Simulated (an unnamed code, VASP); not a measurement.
K3W: VASP beside the unnamed code

```
CELL_PARAMETERS angstrom
4.97445 0.00000 0.00000
0.00000 4.97445 0.00000
0.00000 0.00000 4.97445
ATOMIC_POSITIONS crystal
K 0.00000 0.50000 0.50000
K 0.50000 0.00000 0.50000
K 0.50000 0.50000 0.00000
W 0.00000 0.00000 0.00000
```

Alike in both runs: task relaxation of cell and atoms; functional PBE; k mesh 4 × 4 × 4; occupations gaussian, width 0.1 eV; no spin polarisation.

```csv
,VASP,unnamed code
version,VASP 6.6.1,unnamed code
potentials or method,"VASP PAW PBE potentials, release 64 (K_sv, W_sv), cutoff 600 eV","scalar-relativistic, plane waves, PAW"
valence electrons in the cell,41,41
```

|  | VASP | unnamed code | unnamed code less VASP |
| --- | --- | --- | --- |
| gap on the k mesh at the Fermi level, each at its own relaxed structure (eV) | none | none | - |
| relaxed volume (Å³/atom) | 40.52 | 40.29 | -0.228 |
| relaxed cell length with the largest relative difference (Å) | 5.452 | 5.442 | -0.0103 |

A gap of «none» marks a metal or a gap that the smearing closes.

Spin-orbit coupling is off throughout. Noted on VASP's run: the volume moved by over 15 %.

Cost of the runs:

- unnamed code: 12 s of wall time on 1 thread of an Arm Neoverse V1, started by `dft run input.yaml --threads 1 --pin off --max-ram 2560MiB --backend cpu --events-out ev --progress --plain --runs-dir out`.

Each time is that of a single run on a shared host, so it is rough. The unnamed code's time covers its whole relaxation, of 5 steps. The unnamed code was a development build. These times show the scale of the cost.
